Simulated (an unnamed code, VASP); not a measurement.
SnSe2 in VASP and in the unnamed code

```
Sn Se
1.0
     3.86816    0.00000    0.00000
    -1.93408    3.34993    0.00000
     0.00000    0.00000    6.22905
Sn Se
1 2
Direct
  0.00000 0.00000 0.00000
  0.33333 0.66667 0.25000
  0.66667 0.33333 0.75000
```

Change from the starting cell: strain +0.015 along x and y, +0.015 along z, atoms carried along.

Alike in both runs: task single point; functional PBE; k mesh 12 × 12 × 6; occupations gaussian, width 0.05 eV; no spin polarisation.

|  | VASP | unnamed code |
| --- | --- | --- |
| version | VASP 6.6.1 | unnamed code |
| potentials or method | VASP PAW PBE potentials, release 64 (Sn_d, Se) | scalar-relativistic, plane waves, PAW |
| plane-wave cutoff (eV) | 520 | 420 |
| valence electrons in the cell | 26 | 46 |

|  | VASP | unnamed code | unnamed code less VASP |
| --- | --- | --- | --- |
| gap on the k mesh at the Fermi level (eV) | 0.65 | 0.65 | +0.005 |
| least direct gap on the mesh (eV) | 0.91 | 0.92 | +0.011 |
| pressure (GPa) | 2.0 | 2.0 | -0.07 |
| traceless stress, the component that is largest in VASP (GPa) | 0.95 | 0.94 | -0.004 |
| rms of the force components (eV/Å) | 0.151 | 0.144 | -0.0064 |

Atom by atom the forces differ by 0.006 eV/Å (rms over components). The functional is the same, so the differences come from potentials, cutoffs and numerics. VASP's potentials hold 26 valence electrons a cell and the unnamed code's 46, so a difference there can come from the potentials and not from the codes.

Run times:

|  | VASP | unnamed code |
| --- | --- | --- |
| wall time | not given | 8.8 s |
| run on | 1 core | 1 thread |
| processor | Intel Xeon Platinum 8488C (Sapphire Rapids) | Arm Neoverse V2 |
| launch command | `mpirun -np 1 vasp_std > vasp.out` | `dft run input.yaml --threads 1 --pin off --max-ram 2560MiB --backend cpu --events-out ev --progress --plain --runs-dir out` |

Each time is that of a single run on a shared host, so it is rough. A time includes anything else that the run computed. The unnamed code was a development build. These times show the scale of the cost.
